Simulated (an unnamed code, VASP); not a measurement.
# K3AsOs in VASP and in the unnamed code

```
K As Os
1.0
     6.27960    0.00000    0.00000
     0.00000    6.27960    0.00000
     0.00000    0.00000    6.48060
K As Os
3 1 1
Cartesian
  3.1398 3.1398 6.2148
  0.0000 3.1398 2.7830
  3.1398 0.0000 2.7830
  3.1398 3.1398 2.9510
  0.0000 0.0000 1.2104
```

Alike in both runs: functional PBE; k mesh 4 × 4 × 4; occupations gaussian, width 0.1 eV; no spin polarisation.

The unnamed code relaxed the structure, and its values are those at the end. VASP's run is a single point on that final structure, the one shown.

|  | VASP | unnamed code |
| --- | --- | --- |
| version | VASP 6.6.1 | unnamed code |
| potentials or method | VASP PAW PBE potentials, release 64 (K_sv, As, Os) | scalar-relativistic, plane waves, PAW |
| plane-wave cutoff (eV) | 520 | 420 |
| valence electrons in the cell | 40 | 58 |

|  | VASP | unnamed code | unnamed code less VASP |
| --- | --- | --- | --- |
| gap on the k mesh at the Fermi level (eV) | none | none | - |
| pressure (GPa) | 0.1 | 0.0 | 0.00 |
| rms of the force components (eV/Å) | 0.012 | 0.012 | +0.0005 |

A gap of «none» marks a metal or a gap that the smearing closes. VASP's potentials hold 40 valence electrons a cell and the unnamed code's 58, so a difference there can come from the potentials and not from the codes.

Neither program's run includes spin-orbit coupling.

Time and hardware:

|  | VASP | unnamed code |
| --- | --- | --- |
| wall time | not given | 105 s |
| run on | 1 core | 1 thread |
| processor | Intel Xeon Platinum 8375C (Ice Lake) | virtual AMD Turin (Zen 5) |
| launch command | `mpirun -np 1 vasp_std > vasp.out` | `dft run input.yaml --threads 1 --pin off --max-ram 2560MiB --backend cpu --events-out ev --progress --plain --runs-dir out` |

Each run was timed once on a host shared with other jobs, which can slow it. The unnamed code's time covers its whole relaxation, of 14 steps. The unnamed code was a development build. These times show the scale of the cost.
